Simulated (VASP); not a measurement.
# TiO2 (Imma) in VASP: single point with PBE

Aim: the single point of TiO2 with PBE.

Program: VASP 6.6.1. These are calculated values, not measurements. Logs are shortened: lines on timing, memory, paths and dates and some standing lists are left out, and cuts for length are marked.

**1. The cell of the first run**

Symmetry: Imma, No. 74, orthorhombic system. The conventional cell has a = 5.946 Å, b = 6.575 Å, c = 6.575 Å, α = 90.00°, β = 90.00°, γ = 90.00°. Ti (site symmetry mm2) has 6 O at 1.94 to 2.00 Å within 2.6 Å. Ti (site symmetry 2/m) has 6 O at 1.96 to 2.00 Å within 2.6 Å. O (site symmetry m) has 3 Ti at 1.94 to 2.00 Å and 1 O at 2.57 Å within 2.6 Å. O (site symmetry m) has 3 Ti at 1.96 to 2.00 Å and 1 O at 2.57 Å within 2.6 Å.

**2. Single point, PBE**

File INCAR:

```
SYSTEM = TiO2
ALGO = Normal ; EDIFF = 1E-6
ENCUT = 520 ; GGA = PE
ISIF = 2 ; ISMEAR = 0
LASPH = .TRUE. ; LCHARG = .TRUE.
LELF = .TRUE. ; LREAL = Auto
LUSENCCL = .FALSE. ; LVHAR = .TRUE.
LWAVE = .FALSE. ; NBANDS = 222
NELM = 80 ; PREC = Accurate
SIGMA = 0.05
```

File KPOINTS:

```
k-points
0
G
  2 2 2
  0 0 0
```

File POSCAR:

```
TiO2
1.0
    0.0000000000      0.0000000000      6.5748040000
    5.9463200000     -6.5747380000      0.0000000000
    5.9463200000      6.5747380000      0.0000000000
Ti O
16 32
Direct
    0.7547550000      0.6250000000      0.3750000000
    0.2547550000      0.6250000000      0.8750000000
    0.2547550000      0.1250000000      0.3750000000
    0.7547550000      0.1250000000      0.8750000000
    0.2452450000      0.8750000000      0.1250000000
    0.7452450000      0.8750000000      0.6250000000
    0.7452450000      0.3750000000      0.1250000000
    0.2452450000      0.3750000000      0.6250000000
    0.7500000000      0.0000000000      0.2500000000
    0.2500000000      0.0000000000      0.7500000000
    0.2500000000      0.5000000000      0.2500000000
    0.7500000000      0.5000000000      0.7500000000
    0.2500000000      0.2500000000      0.0000000000
    0.7500000000      0.2500000000      0.5000000000
    0.7500000000      0.7500000000      0.0000000000
    0.2500000000      0.7500000000      0.5000000000
    0.0549180000      0.9999260000      0.2499260000
    0.5549180000      0.9999260000      0.7499260000
    0.5549180000      0.4999260000      0.2499260000
    0.0549180000      0.4999260000      0.7499260000
    0.7503840000      0.0274500000      0.4725500000
    0.2503840000      0.0274500000      0.9725500000
    0.2503840000      0.5274500000      0.4725500000
    0.7503840000      0.5274500000      0.9725500000
    0.0549190000      0.7500740000      0.0000740000
    0.5549190000      0.7500740000      0.5000740000
    0.5549200000      0.2500740000      0.0000740000
    0.0549200000      0.2500740000      0.5000740000
    0.7503830000      0.2225500000      0.2774500000
    0.2503830000      0.2225500000      0.7774500000
    0.2503820000      0.7225500000      0.2774500000
    0.7503820000      0.7225500000      0.7774500000
    0.2496170000      0.2774500000      0.2225500000
    0.7496170000      0.2774500000      0.7225500000
    0.7496180000      0.7774500000      0.2225500000
    0.2496180000      0.7774500000      0.7225500000
    0.2496160000      0.4725500000      0.0274500000
    0.7496160000      0.4725500000      0.5274500000
    0.7496160000      0.9725500000      0.0274500000
    0.2496160000      0.9725500000      0.5274500000
    0.9450800000      0.7499260000      0.4999260000
    0.4450800000      0.7499260000      0.9999260000
    0.4450810000      0.2499260000      0.4999260000
    0.9450810000      0.2499260000      0.9999260000
    0.9450810000      0.5000740000      0.2500740000
    0.4450810000      0.5000740000      0.7500740000
    0.4450820000      0.0000750000      0.2500740000
    0.9450820000      0.0000750000      0.7500740000
```

Potentials or basis: VASP PAW PBE potentials, release 64 (Ti_sv, O).

Launch:

```bash
> cat potpaw_PBE.64/Ti_sv/POTCAR potpaw_PBE.64/O/POTCAR > POTCAR
> mpirun -np 1 vasp_std > vasp.out
```

OUTCAR:

```text
SYSTEM = TiO2
   EDIFF = 1E-6
   ENCUT = 520
   GGA = PE
   ISIF = 2
   ISMEAR = 0
   LASPH = .TRUE.
   LREAL = Auto
   NELM = 80
   PREC = Accurate

 ion  position               nearest neighbor table
   1  0.755  0.625  0.375-  41 1.94  45 1.94  26 1.98  19 1.98  35 2.00  38 2.00
   2  0.255  0.625  0.875-  42 1.94  46 1.94  25 1.98  20 1.98  36 2.00  37 2.00
   3  0.255  0.125  0.375-  47 1.94  43 1.94  28 1.98  17 1.98  33 2.00  40 2.00
   4  0.755  0.125  0.875-  48 1.94  44 1.94  27 1.98  18 1.98  34 2.00  39 2.00
   5  0.245  0.875  0.125-  25 1.94  17 1.94  42 1.98  47 1.98  31 2.00  22 2.00
   6  0.745  0.875  0.625-  26 1.94  18 1.94  41 1.98  48 1.98  32 2.00  21 2.00
[... 8 lines left out ...]
  15  0.750  0.750  0.000-  32 1.96  35 1.96  24 1.96  39 1.96  25 2.00  42 2.00
  16  0.250  0.750  0.500-  31 1.96  36 1.96  23 1.96  40 1.96  26 2.00  41 2.00
  17  0.055  1.000  0.250-   5 1.94   3 1.98   9 2.00
[... 29 lines left out ...]
  47  0.445  0.000  0.250-   3 1.94   5 1.98   9 2.00
  48  0.945  0.000  0.750-   4 1.94   6 1.98  10 2.00

  LATTYP: Found a base centered orthorhombic cell.
 ALAT       =    11.8926400000
 B/A-ratio  =     1.1056818335
 C/A-ratio  =     0.5528464664

  Lattice vectors:

 A1 = (   5.9463200000,  -6.5747380000,   0.0000000000)
 A2 = (   5.9463200000,   6.5747380000,   0.0000000000)
 A3 = (   0.0000000000,   0.0000000000,   6.5748040000)

Analysis of symmetry for initial positions (statically):
=====================================================================
 Subroutine PRICEL returns following result:

  LATTYP: Found a body centered orthorhombic cell.
 ALAT       =     5.9463200000
 B/A-ratio  =     1.1056818335
 C/A-ratio  =     1.1056929328

  Lattice vectors:

 A1 = (  -2.9731600000,  -3.2873690000,  -3.2874020000)
 A2 = (   2.9731600000,   3.2873690000,  -3.2874020000)
 A3 = (   2.9731600000,  -3.2873690000,   3.2874020000)

   4 primitive cells build up your supercell.

 Routine SETGRP: Setting up the symmetry group for a
 base centered orthorhombic supercell.

 Subroutine GETGRP returns: Found  8 space group operations
 (whereof  4 operations were pure point group operations)
 out of a pool of  8 trial point group operations.

The static configuration has the point symmetry C_2h.
 The point group associated with its full space group is D_2h.

Analysis of symmetry for dynamics (positions and initial velocities):
=====================================================================
 Subroutine PRICEL returns following result:

  LATTYP: Found a body centered orthorhombic cell.
 ALAT       =     5.9463200000
 B/A-ratio  =     1.1056818335
 C/A-ratio  =     1.1056929328

  Lattice vectors:

 A1 = (  -2.9731600000,  -3.2873690000,  -3.2874020000)
 A2 = (   2.9731600000,   3.2873690000,  -3.2874020000)
 A3 = (   2.9731600000,  -3.2873690000,   3.2874020000)

   4 primitive cells build up your supercell.

 Routine SETGRP: Setting up the symmetry group for a
 base centered orthorhombic supercell.

 Subroutine GETGRP returns: Found  8 space group operations
 (whereof  4 operations were pure point group operations)
 out of a pool of  8 trial point group operations.

The dynamic configuration has the point symmetry C_2h.
 The point group associated with its full space group is D_2h.

 Subroutine INISYM returns: Found  8 space group operations
 (whereof  4 operations are pure point group operations),
 and found     4 'primitive' translations

----------------------------------------------------------------------------------------

                                     Primitive cell

  volume of cell :     128.5226

  direct lattice vectors                    reciprocal lattice vectors
    -2.973160000 -3.287369000 -3.287402000     0.000000000 -0.152097316 -0.152095789
     2.973160000  3.287369000 -3.287402000     0.168171239  0.000000000 -0.152095789
     2.973160000 -3.287369000  3.287402000     0.168171239 -0.152097316  0.000000000

  length of vectors
     5.518467834  5.518467834  5.518467834     0.215097007  0.226748086  0.226749110

  position of ions in fractional coordinates (direct lattice)
     0.495245000  0.245245000  0.250000000
     0.504755000  0.754755000  0.750000000
     0.000000000  0.500000000  0.000000000
     0.000000000  0.000000000  0.500000000
     0.695082000  0.194934000  0.999852000
     0.804516000  0.749616000  0.054900000
     0.695081000  0.695229000  0.500148000
     0.194717000  0.749617000  0.445100000
     0.805282000  0.250382000  0.554900000
     0.195484000  0.250384000  0.945100000
     0.304920000  0.304772000  0.499852000
     0.304919000  0.805067000  0.000148000

  ion indices of the primitive-cell ions
   primitive index   ion index
                 1           1
                 2           6
                 3           9
                 4          14
                 5          19
                 6          21
                 7          26
                 8          29
                 9          35
                10          38
                11          41
                12          45

----------------------------------------------------------------------------------------

 KPOINTS: k-points

Automatic generation of k-mesh.
 Grid dimensions read from file:
 generate k-points for:    2    2    2

 Generating k-lattice:

  Cartesian coordinates                     Fractional coordinates (reciprocal lattice)
    -0.000000000  0.000000000  0.076047894     0.500000000  0.000000000  0.000000000
     0.042042810 -0.038024329  0.000000000     0.000000000  0.500000000 -0.000000000
     0.042042810  0.038024329 -0.000000000     0.000000000 -0.000000000  0.500000000

  Length of vectors
     0.076047894  0.056687278  0.056687278

  Shift w.r.t. Gamma in fractional coordinates (k-lattice)
     0.000000000  0.000000000  0.000000000

 Subroutine IBZKPT returns following result:
 ===========================================

 Found      6 irreducible k-points:

 Following reciprocal coordinates:
            Coordinates               Weight
  0.000000  0.000000  0.000000      1.000000
  0.500000  0.000000  0.000000      1.000000
  0.000000  0.500000  0.000000      2.000000
  0.500000  0.500000  0.000000      2.000000
  0.000000  0.500000  0.500000      1.000000
  0.500000  0.500000  0.500000      1.000000
   k-points           NKPTS =      6   k-points in BZ     NKDIM =      6   number of bands    NBANDS=    222
   number of dos      NEDOS =    301   number of ions     NIONS =     48
   total plane-waves  NPLWV = 245000
   dimension x,y,z NGX =    50 NGY =   70 NGZ =   70
   dimension x,y,z NGXF=   100 NGYF=  140 NGZF=  140
   ions per type =              16  32
   NGX,Y,Z   is equivalent  to a cutoff of  12.64, 13.13, 13.13 a.u.
   NGXF,Y,Z  is equivalent  to a cutoff of  25.29, 26.25, 26.25 a.u.
 SYSTEM =  TiO2
   PREC   = accura    normal or accurate (medium, high low for compatibility)
   ISTART =      0    job   : 0-new  1-cont  2-samecut
   ICHARG =      2    charge: 1-file 2-atom 10-const
   ISPIN  =      1    spin polarized calculation?
   LNONCOLLINEAR =      F non collinear calculations
   LSORBIT =      F    spin-orbit coupling
   LASPH  =      T    aspherical Exc in radial PAW
   ENCUT  =  520.0 eV  38.22 Ry    6.18 a.u.  12.22 16.48 16.48*2*pi/ulx,y,z
   NELM   =     80;   NELMIN=  2; NELMDL= -5     # of ELM steps
   EDIFF  = 0.1E-05   stopping-criterion for ELM
   LREAL  =      T    real-space projection
   EDIFFG = 0.1E-04   stopping-criterion for IOM
   NSW    =      0    number of steps for IOM
   IBRION =     -1    ionic relax: 0-MD 1-quasi-New 2-CG
   NFREE  =      0    steps in history (QN), initial steepest desc. (CG)
   ISIF   =      2    stress and relaxation
   ISYM   =      2    0-nonsym 1-usesym 2-fastsym
   POTIM  = 0.5000    time-step for ionic-motion
   TEBEG  =    0.0;   TEEND  =   0.0 temperature during run
   PSTRESS=    0.0 pullay stress
   NELECT =     384.0000    total number of electrons
   NUPDOWN=      -1.0000    fix difference up-down
   EMIN   =  10.00;   EMAX   =-10.00  energy-range for DOS
   EFERMI =   0.00;   METHOD = LEGACY
   ISMEAR =     0;   SIGMA  =   0.05  broadening in eV -4-tet -1-fermi 0-gaus
   EFERMI_NEDOS =   21; number of points for ismear=-14 and -15
   IALGO  =     38    algorithm
   IMIX   =      4    mixing-type and parameters
     AMIX     =   0.40;   BMIX     =  1.00
     AMIX_MAG =   1.60;   BMIX_MAG =  1.00
  volume/ion in A,a.u.               =      10.71        72.28
  Fermi-wavevector in a.u.,A,eV,Ry     =   1.485384  2.806969 30.019425  2.206365
  Thomas-Fermi vector in A             =   2.598802
   LORBIT       =      0    0 simple, 1 ext, 2 COOP (PROOUT), +10 PAW based schemes
   GGA     = PE    functional components
   LHFCALC =     F    Hartree Fock is set to
   AEXX    =    0.0000 exact exchange contribution
   IVDW    =     0    specifies the selected vdW correction
   LEPSILON=     F    determine dielectric tensor
   LRPA    =     F    only Hartree local field effects (RPA)
 non-spin polarized calculation
 Gauss-broadening in eV      SIGMA  =   0.05
  energy-cutoff  :      520.00
  volume of cell :      514.09
 maximum number of plane-waves:     13867
 NGX is ok and might be reduce to    50

 number of electron     384.0000029 magnetization

 Free energy of the ion-electron system (eV)
  ---------------------------------------------------
  ext. energy  EPLUGINS =         0.00000000
  ---------------------------------------------------
  free energy    TOTEN  =      -429.30288132 eV

  energy without entropy =     -429.30288132  energy(sigma->0) =     -429.30288132

 E-fermi :   4.8348     XC(G=0): -11.2559

 val. band max:        4.5340920527   @ k =   0.0000   0.0000   0.0000
 cond. band min:       6.3389347497   @ k =   0.0000   0.0000   0.0000
 fundamental gap:      1.8048426969
 Fermi energy:         4.8347958177

 k-point     1 :       0.0000    0.0000    0.0000
  band No.  band energies     occupation
      1     -52.4681      2.00000
      2     -52.4644      2.00000
      3     -52.4533      2.00000
      4     -52.4498      2.00000
      5     -52.4466      2.00000
      6     -52.4466      2.00000
[... 1231 lines left out ...]
    203       6.9843      0.00000
    204       6.9843      0.00000
 [bands above 204 left out]

------------------------ aborting loop because EDIFF is reached ----------------------------------------

  FORCE on cell =-STRESS in cart. coord.  units (eV):
  Direction    XX          YY          ZZ          XY          YZ          ZX
  --------------------------------------------------------------------------------------
  -------------------------------------------------------------------------------------
  Total       -3.3456977     -1.7506218     -0.8099016      0.0000000     -0.0000000      0.0000000
  in kB      -10.4269610     -5.4558620     -2.5240812      0.0000000     -0.0000000      0.0000000
  external PRESSURE =      -6.1356348 kB  Pullay stress =       0.0000000 kB

 VOLUME and BASIS-vectors are now :
 -----------------------------------------------------------------------------
  energy-cutoff  :      520.00
  volume of cell :      514.09
      direct lattice vectors                 reciprocal lattice vectors
     0.000000000  0.000000000  6.574804000    -0.000000000  0.000000000  0.152095789
     5.946320000 -6.574738000  0.000000000     0.084085619 -0.076048658  0.000000000
     5.946320000  6.574738000  0.000000000     0.084085619  0.076048658 -0.000000000

 POSITION                                       TOTAL-FORCE (eV/Angst)
 -----------------------------------------------------------------------------------
      5.94632     -1.64368      4.96237        -0.000000      0.000000     -0.016835
      8.91948      1.64368      1.67496         0.000000      0.000000     -0.016835
      2.97316      1.64368      1.67496        -0.000000     -0.000000     -0.016835
      5.94632      4.93105      4.96237        -0.000000     -0.000000     -0.016835
      5.94632     -4.93105      1.61244        -0.000000     -0.000000      0.016835
      8.91948     -1.64368      4.89984        -0.000000     -0.000000      0.016835
[... 40 lines left out ...]
      1.48747      1.64368      2.92633         0.017919     -0.000000     -0.014598
      4.46063      4.93105      6.21373         0.017919      0.000000     -0.014598
 -----------------------------------------------------------------------------------
    total drift:                               -0.012943      0.018755      0.011611

  FREE ENERGIE OF THE ION-ELECTRON SYSTEM (eV)
  ---------------------------------------------------
  free  energy   TOTEN  =      -429.3028813209 eV

  energy  without entropy=     -429.3028813209  energy(sigma->0) =     -429.30288132
```

It took 6.2 min on 1 × NVIDIA H100 80GB with 1 thread of AMD EPYC 7R13 (Zen 3), shared host; peak memory 1.8 GiB.

What came out:

```yaml
Free_energy: -429.3029 eV
Pressure: -0.6 GPa
Largest_force: 0.038 eV/Å
Band_gap_on_the_k_mesh: 1.80 eV
```

Forces on the atoms (eV/Å):
```
Ti   0.000  0.000 -0.017
Ti   0.000  0.000 -0.017
Ti   0.000  0.000 -0.017
Ti   0.000  0.000 -0.017
Ti   0.000  0.000  0.017
Ti   0.000  0.000  0.017
Ti   0.000  0.000  0.017
Ti   0.000  0.000  0.017
Ti   0.000  0.000  0.000
Ti   0.000  0.000  0.000
Ti   0.000  0.000  0.000
Ti   0.000  0.000  0.000
Ti   0.000  0.000  0.000
Ti   0.000  0.000  0.000
Ti   0.000  0.000  0.000
Ti   0.000  0.000  0.000
O   -0.018  0.000  0.015
O   -0.018  0.000  0.015
O   -0.018  0.000  0.015
O   -0.018  0.000  0.015
O    0.000 -0.034 -0.016
O    0.000 -0.034 -0.016
O    0.000 -0.034 -0.016
O    0.000 -0.034 -0.016
O    0.018  0.000  0.015
O    0.018  0.000  0.015
O    0.018  0.000  0.015
O    0.018  0.000  0.015
O    0.000  0.034 -0.016
O    0.000  0.034 -0.016
O    0.000  0.034 -0.016
O    0.000  0.034 -0.016
O    0.000 -0.034  0.016
O    0.000 -0.034  0.016
O    0.000 -0.034  0.016
O    0.000 -0.034  0.016
O    0.000  0.034  0.016
O    0.000  0.034  0.016
O    0.000  0.034  0.016
O    0.000  0.034  0.016
O   -0.018  0.000 -0.015
O   -0.018  0.000 -0.015
O   -0.018  0.000 -0.015
O   -0.018  0.000 -0.015
O    0.018  0.000 -0.015
O    0.018  0.000 -0.015
O    0.018  0.000 -0.015
O    0.018  0.000 -0.015
```

Stress tensor (GPa, compression positive):
```
-1.04  0.00  0.00
 0.00 -0.55  0.00
 0.00  0.00 -0.25
```

Caveat: the k points lie up to 0.48 Å⁻¹ apart. A k mesh can miss the band edges.
